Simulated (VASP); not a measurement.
# CoSi2 (Fm-3m) in VASP: notebook

The runs below take CoSi2 through single point, relaxation of cell and atoms, with PBE.

All numbers are computed with VASP 6.6.1; they aren't measurements. Logs are shortened: lines on timing, memory, paths and dates and some standing lists are left out, and cuts for length are marked.

### 1 The cell of the first run

Symmetry: Fm-3m, No. 225, cubic system. Conventional cell: a = 5.360 Å, b = 5.360 Å, c = 5.360 Å, α = 90.00°, β = 90.00°, γ = 90.00°. Within 3.1 Å of Co (site symmetry m-3m) lie 8 Si at 2.32 Å. Within 3.1 Å of Si (site symmetry -43m) lie 4 Co at 2.32 Å and 6 Si at 2.68 Å.

### 2 Single point, PBE

INCAR

```
PREC = Accurate ; ENCUT = 600
EDIFF = 1E-6 ; ISMEAR = 0
SIGMA = 0.1 ; LREAL = F
LASPH = T ; NELM = 120
ALGO = Normal ; ISIF = 2
LWAVE = F ; LCHARG = T
GGA = PE ; LELF = T
LVHAR = T ; NBANDS = 16
GGA_COMPAT = F
```

KPOINTS

```
Automatic mesh
0
Gamma
  14 14 14
```

POSCAR

```
CoSi2
1.0
    0.0000000000      2.6800838002      2.6800838002
    2.6800838002      0.0000000000      2.6800838002
    2.6800838002      2.6800838002      0.0000000000
Co Si
1 2
Direct
    0.0000000000      0.0000000000      0.0000000000
    0.2500000000      0.2500000000      0.2500000000
    0.7500000000      0.7500000000      0.7500000000
```

Potentials or basis: VASP PAW PBE potentials, release 64 (Co, Si).

On the command line:

```
> cat potpaw_PBE.64/Co/POTCAR potpaw_PBE.64/Si/POTCAR > POTCAR
> mpirun -np 1 vasp_std > vasp.out
```

OUTCAR:

```text
PREC = Accurate
   ENCUT = 600
   EDIFF = 1E-6
   ISMEAR = 0
   LREAL = F
   LASPH = T
   NELM = 120
   ISIF = 2
   GGA = PE

 ion  position               nearest neighbor table
   1  0.000  0.000  0.000-   3 2.32   3 2.32   3 2.32   2 2.32   2 2.32   2 2.32   3 2.32   2 2.32

   2  0.250  0.250  0.250-   1 2.32   1 2.32   1 2.32   1 2.32   3 2.68   3 2.68   3 2.68   3 2.68
                             3 2.68   3 2.68
   3  0.750  0.750  0.750-   1 2.32   1 2.32   1 2.32   1 2.32   2 2.68   2 2.68   2 2.68   2 2.68
                             2 2.68   2 2.68

  LATTYP: Found a face centered cubic cell.
 ALAT       =     5.3601676004

  Lattice vectors:

 A1 = (   0.0000000000,   2.6800838002,   2.6800838002)
 A2 = (   2.6800838002,   0.0000000000,   2.6800838002)
 A3 = (   2.6800838002,   2.6800838002,   0.0000000000)

Analysis of symmetry for initial positions (statically):
=====================================================================
 Subroutine PRICEL returns:
 Original cell was already a primitive cell.

 Routine SETGRP: Setting up the symmetry group for a
 face centered cubic supercell.

 Subroutine GETGRP returns: Found 48 space group operations
 (whereof 48 operations were pure point group operations)
 out of a pool of 48 trial point group operations.

The static configuration has the point symmetry O_h .

Analysis of symmetry for dynamics (positions and initial velocities):
=====================================================================
 Subroutine PRICEL returns:
 Original cell was already a primitive cell.

 Routine SETGRP: Setting up the symmetry group for a
 face centered cubic supercell.

 Subroutine GETGRP returns: Found 48 space group operations
 (whereof 48 operations were pure point group operations)
 out of a pool of 48 trial point group operations.

The dynamic configuration has the point symmetry O_h .

 Subroutine INISYM returns: Found 48 space group operations
 (whereof 48 operations are pure point group operations),
 and found     1 'primitive' translations

----------------------------------------------------------------------------------------

                                     Primitive cell

  volume of cell :      38.5013

  direct lattice vectors                    reciprocal lattice vectors
     0.000000000  2.680083800  2.680083800    -0.186561331  0.186561331  0.186561331
     2.680083800  0.000000000  2.680083800     0.186561331 -0.186561331  0.186561331
     2.680083800  2.680083800  0.000000000     0.186561331  0.186561331 -0.186561331

  length of vectors
     3.790210859  3.790210859  3.790210859     0.323133703  0.323133703  0.323133703

  position of ions in fractional coordinates (direct lattice)
     0.000000000  0.000000000  0.000000000
     0.250000000  0.250000000  0.250000000
     0.750000000  0.750000000  0.750000000

  ion indices of the primitive-cell ions
   primitive index   ion index
                 1           1
                 2           2
                 3           3

----------------------------------------------------------------------------------------

 KPOINTS: Automatic mesh

Automatic generation of k-mesh.
 Grid dimensions read from file:
 generate k-points for:   14   14   14

 Generating k-lattice:

  Cartesian coordinates                     Fractional coordinates (reciprocal lattice)
    -0.013325809  0.013325809  0.013325809     0.071428571  0.000000000  0.000000000
     0.013325809 -0.013325809  0.013325809     0.000000000  0.071428571  0.000000000
     0.013325809  0.013325809 -0.013325809     0.000000000  0.000000000  0.071428571

  Length of vectors
     0.023080979  0.023080979  0.023080979

  Shift w.r.t. Gamma in fractional coordinates (k-lattice)
     0.000000000  0.000000000  0.000000000

 Subroutine IBZKPT returns following result:
 ===========================================

 Found    104 irreducible k-points:

 Following reciprocal coordinates:
            Coordinates               Weight
  0.000000  0.000000  0.000000      1.000000
  0.071429  0.000000  0.000000      8.000000
  0.142857  0.000000  0.000000      8.000000
  0.214286  0.000000  0.000000      8.000000
  0.285714  0.000000  0.000000      8.000000
  0.357143  0.000000  0.000000      8.000000
[... 16 lines left out ...]
  0.214286  0.142857  0.000000     24.000000
  0.285714  0.142857  0.000000     24.000000
 [... further k-points ...]
   k-points           NKPTS =    104   k-points in BZ     NKDIM =    104   number of bands    NBANDS=     16
   number of dos      NEDOS =    301   number of ions     NIONS =      3
   total plane-waves  NPLWV =  27000
   dimension x,y,z NGX =    30 NGY =   30 NGZ =   30
   dimension x,y,z NGXF=    60 NGYF=   60 NGZF=   60
   ions per type =               1   2
   NGX,Y,Z   is equivalent  to a cutoff of  13.16, 13.16, 13.16 a.u.
   NGXF,Y,Z  is equivalent  to a cutoff of  26.32, 26.32, 26.32 a.u.
 SYSTEM =  unknown system
   PREC   = accura    normal or accurate (medium, high low for compatibility)
   ISTART =      0    job   : 0-new  1-cont  2-samecut
   ICHARG =      2    charge: 1-file 2-atom 10-const
   ISPIN  =      1    spin polarized calculation?
   LNONCOLLINEAR =      F non collinear calculations
   LSORBIT =      F    spin-orbit coupling
   LASPH  =      T    aspherical Exc in radial PAW
   ENCUT  =  600.0 eV  44.10 Ry    6.64 a.u.   7.57  7.57  7.57*2*pi/ulx,y,z
   NELM   =    120;   NELMIN=  2; NELMDL= -5     # of ELM steps
   EDIFF  = 0.1E-05   stopping-criterion for ELM
   LREAL  =      F    real-space projection
   EDIFFG = 0.1E-04   stopping-criterion for IOM
   NSW    =      0    number of steps for IOM
   IBRION =     -1    ionic relax: 0-MD 1-quasi-New 2-CG
   NFREE  =      0    steps in history (QN), initial steepest desc. (CG)
   ISIF   =      2    stress and relaxation
   ISYM   =      2    0-nonsym 1-usesym 2-fastsym
   POTIM  = 0.5000    time-step for ionic-motion
   TEBEG  =    0.0;   TEEND  =   0.0 temperature during run
   PSTRESS=    0.0 pullay stress
   NELECT =      17.0000    total number of electrons
   NUPDOWN=      -1.0000    fix difference up-down
   EMIN   =  10.00;   EMAX   =-10.00  energy-range for DOS
   EFERMI =   0.00;   METHOD = LEGACY
   ISMEAR =     0;   SIGMA  =   0.10  broadening in eV -4-tet -1-fermi 0-gaus
   EFERMI_NEDOS =   21; number of points for ismear=-14 and -15
   IALGO  =     38    algorithm
   IMIX   =      4    mixing-type and parameters
     AMIX     =   0.40;   BMIX     =  1.00
     AMIX_MAG =   1.60;   BMIX_MAG =  1.00
  volume/ion in A,a.u.               =      12.83        86.61
  Fermi-wavevector in a.u.,A,eV,Ry     =   1.246616  2.355763 21.144160  1.554052
  Thomas-Fermi vector in A             =   2.380786
   LORBIT       =      0    0 simple, 1 ext, 2 COOP (PROOUT), +10 PAW based schemes
   GGA     = PE    functional components
   LHFCALC =     F    Hartree Fock is set to
   AEXX    =    0.0000 exact exchange contribution
   IVDW    =     0    specifies the selected vdW correction
   LEPSILON=     F    determine dielectric tensor
   LRPA    =     F    only Hartree local field effects (RPA)
 non-spin polarized calculation
 Gauss-broadening in eV      SIGMA  =   0.10
  energy-cutoff  :      600.00
  volume of cell :       38.50
 maximum number of plane-waves:      1308
   NGX = 15   NGY = 15   NGZ = 15

 number of electron      17.0000005 magnetization

 Free energy of the ion-electron system (eV)
  ---------------------------------------------------
  ext. energy  EPLUGINS =         0.00000000
  ---------------------------------------------------
  free energy    TOTEN  =       -19.29732477 eV

  energy without entropy =      -19.29215886  energy(sigma->0) =      -19.29474182

 E-fermi :  10.0731     XC(G=0): -11.7355

 val. band max:       10.0702855830   @ k =   0.4286   0.2143   0.0714
 cond. band min:      10.0908964396   @ k =   0.3571   0.0714   0.0000
 fundamental gap:      0.0206108566
 Fermi energy:        10.0731465827

 k-point     1 :       0.0000    0.0000    0.0000
  band No.  band energies     occupation
      1      -3.0451      2.00000
      2       5.9946      2.00000
      3       5.9946      2.00000
      4       5.9946      2.00000
      5       8.1624      2.00000
      6       8.1624      2.00000
[... 8 lines left out ...]
     15      15.7190      0.00000
     16      15.7190      0.00000

 k-point     2 :       0.0714    0.0000    0.0000
  band No.  band energies     occupation
      1      -2.9677      2.00000
      2       5.7989      2.00000
      3       6.0224      2.00000
      4       6.0224      2.00000
      5       8.1387      2.00000
      6       8.1387      2.00000
[... 8 lines left out ...]
     15      15.4546      0.00000
     16      15.5744      0.00000

 k-point     3 :       0.1429    0.0000    0.0000
  band No.  band energies     occupation
      1      -2.7366      2.00000
      2       5.2663      2.00000
      3       6.1007      2.00000
      4       6.1007      2.00000
      5       8.0816      2.00000
      6       8.0816      2.00000
[... 8 lines left out ...]
     15      15.4079      0.00000
     16      15.9931      0.00000

 k-point     4 :       0.2143    0.0000    0.0000
  band No.  band energies     occupation
      1      -2.3551      2.00000
      2       4.4951      2.00000
      3       6.2136      2.00000
      4       6.2136      2.00000
      5       8.0291      2.00000
      6       8.0291      2.00000
[... 8 lines left out ...]
     15      16.2134      0.00000
     16      17.0485      0.00000
[... 324 lines left out ...]
 k-point    22 :       0.1429    0.1429    0.0000
  band No.  band energies     occupation
      1      -2.6339      2.00000
      2       5.3521      2.00000
      3       6.0153      2.00000
      4       6.0153      2.00000
      5       7.7620      2.00000
      6       8.2644      2.00000
[... 8 lines left out ...]
     15      16.5189      0.00000
     16      16.5189      0.00000

 k-point    23 :       0.2143    0.1429    0.0000
  band No.  band energies     occupation
      1      -2.3539      2.00000
      2       4.9147      2.00000
      3       6.0526      2.00000
      4       6.0928      2.00000
      5       7.5384      2.00000
      6       8.3014      2.00000
[... 8 lines left out ...]
     15      17.3822      0.00000
     16      17.4926      0.00000

 k-point    24 :       0.2857    0.1429    0.0000
  band No.  band energies     occupation
      1      -1.9264      2.00000
      2       4.2177      2.00000
      3       6.1304      2.00000
      4       6.2059      2.00000
      5       7.3383      2.00000
      6       8.3385      2.00000
[... 8 lines left out ...]
     15      18.3834      0.00000
     16      18.6335      0.00000

 [... further k-points ...]
[... 5 lines left out ...]
  --------------------------------------------------------------------------------------
  -------------------------------------------------------------------------------------
  Total       -0.0673857     -0.0673857     -0.0673857      0.0000000      0.0000000     -0.0000000
  in kB       -2.8041646     -2.8041646     -2.8041646      0.0000000      0.0000000     -0.0000000
  external PRESSURE =      -2.8041646 kB  Pullay stress =       0.0000000 kB

 VOLUME and BASIS-vectors are now :
 -----------------------------------------------------------------------------
  energy-cutoff  :      600.00
  volume of cell :       38.50
      direct lattice vectors                 reciprocal lattice vectors
     0.000000000  2.680083800  2.680083800    -0.186561331  0.186561331  0.186561331
     2.680083800  0.000000000  2.680083800     0.186561331 -0.186561331  0.186561331
     2.680083800  2.680083800  0.000000000     0.186561331  0.186561331 -0.186561331

 POSITION                                       TOTAL-FORCE (eV/Angst)
 -----------------------------------------------------------------------------------
      0.00000      0.00000      0.00000         0.000000      0.000000      0.000000
      1.34004      1.34004      1.34004        -0.000000     -0.000000     -0.000000
      4.02013      4.02013      4.02013         0.000000      0.000000      0.000000
 -----------------------------------------------------------------------------------
    total drift:                                0.000000     -0.000000     -0.000000

  FREE ENERGIE OF THE ION-ELECTRON SYSTEM (eV)
  ---------------------------------------------------
  free  energy   TOTEN  =       -19.2973247666 eV

  energy  without entropy=      -19.2921588639  energy(sigma->0) =      -19.29474182
```

Run time: 2.2 min. Hardware: 1 thread of Intel Xeon 8481C, shared host; peak memory 0.22 GiB.

What came out:

```yaml
Free_energy: -19.2973 eV
Pressure: -0.3 GPa
Band_gap_on_the_k_mesh: zero (an odd number of electrons rules out a gap without spin polarisation)
```

Levels at points of the mesh, in eV from the Fermi level:
| k point | band 7 | band 8 | band 9 | band 10 | band 11 | band 12 |
| --- | --- | --- | --- | --- | --- | --- |
| (0.00, 0.00, 0.00) | 0.72 | 3.39 | 3.39 | 3.39 | 3.44 | 3.44 |
| (0.50, 0.00, 0.00) | -1.63 | -0.48 | -0.48 | 2.67 | 3.39 | 3.39 |
| (0.50, 0.50, 0.00) | -1.96 | -1.92 | -1.34 | 1.55 | 2.91 | 8.54 |

Caveat: an odd number of electrons without spin polarisation forces a metal; a magnetic or distorted state may lie lower.

### 3 Relaxation of cell and atoms, PBE

This run uses another cell than the first one, of 12.99 Å³/atom.

INCAR

```
  PREC = Accurate
  ENCUT = 600
  EDIFF = 1E-7
  ISMEAR = 0
  SIGMA = 0.1
  LREAL = False
  LASPH = True
  NELM = 120
  ALGO = Normal
  ISIF = 3
  LWAVE = False
  LCHARG = False
  GGA = PE
  IBRION = 2
  NSW = 50
  EDIFFG = -0.003
  GGA_COMPAT = False
  NELMIN = 4
```

KPOINTS

```
regular mesh
0
Gamma
  14 14 14
```

POSCAR

```
CoSi2
1.0
    0.0000000000      2.6906416231      2.6906416231
    2.6906416231      0.0000000000      2.6906416231
    2.6906416231      2.6906416231      0.0000000000
Co Si
1 2
Direct
    0.0000000000      0.0000000000      0.0000000000
    0.2500000000      0.2500000000      0.2500000000
    0.7500000000      0.7500000000      0.7500000000
```

Potentials or basis: VASP PAW PBE potentials, release 64 (Co, Si).

On the command line:

```
> cat potpaw_PBE.64/Co/POTCAR potpaw_PBE.64/Si/POTCAR > POTCAR
> mpirun -np 1 vasp_std > vasp.out
```

Wall time 4.3 min (1 thread of Intel Xeon 8481C, shared host); peak memory 0.22 GiB.

The run converged. Its results:

```yaml
Free_energy: -19.2975 eV
Relaxed_volume: 12.82 Å³/atom
Relaxed_cell: a = 3.789 Å, b = 3.789 Å, c = 3.789 Å, α = 60.00°, β = 60.00°, γ = 60.00°
Space_group_after_relaxing_to_0.1_Å: Fm-3m (No. 225)
Energy_gained_by_relaxing: 1.2 meV/atom
Ionic_steps: 3
Pressure_after_relaxing: 0.0 GPa
Band_gap_on_the_k_mesh: zero (an odd number of electrons rules out a gap without spin polarisation)
```

Step by step:
```tsv
step	energy change (eV)	largest force (eV/Å)	pressure (GPa)	volume (Å³)
1	0.0000	0.0000	-2.24	38.96
2	0.0004	0.0000	2.49	37.94
3	-0.0036	0.0000	0.01	38.46
```

Final structure:
```xyz
3
Lattice="0.0000 2.6791 2.6791 2.6791 0.0000 2.6791 2.6791 2.6791 0.0000" Properties=species:S:1:pos:R:3 pbc="T T T"
Co    0.0000    0.0000    0.0000
Si    1.3395    1.3395    1.3395
Si    4.0186    4.0186    4.0186
```

Levels at points of the mesh, in eV from the Fermi level:
```csv
k point,band 7,band 8,band 9,band 10,band 11,band 12
"(0.00, 0.00, 0.00)",0.73,3.39,3.39,3.39,3.44,3.44
"(0.50, 0.00, 0.00)",-1.64,-0.49,-0.49,2.68,3.39,3.39
"(0.50, 0.50, 0.00)",-1.96,-1.92,-1.34,1.55,2.91,8.54
```

Caveat: an odd number of electrons without spin polarisation forces a metal; a magnetic or distorted state may lie lower. Spin polarisation is off, so any magnetic state and its effect on volume and gap are missing.

The gap in the log of VASP goes by the Fermi energy; the results here count the filled bands.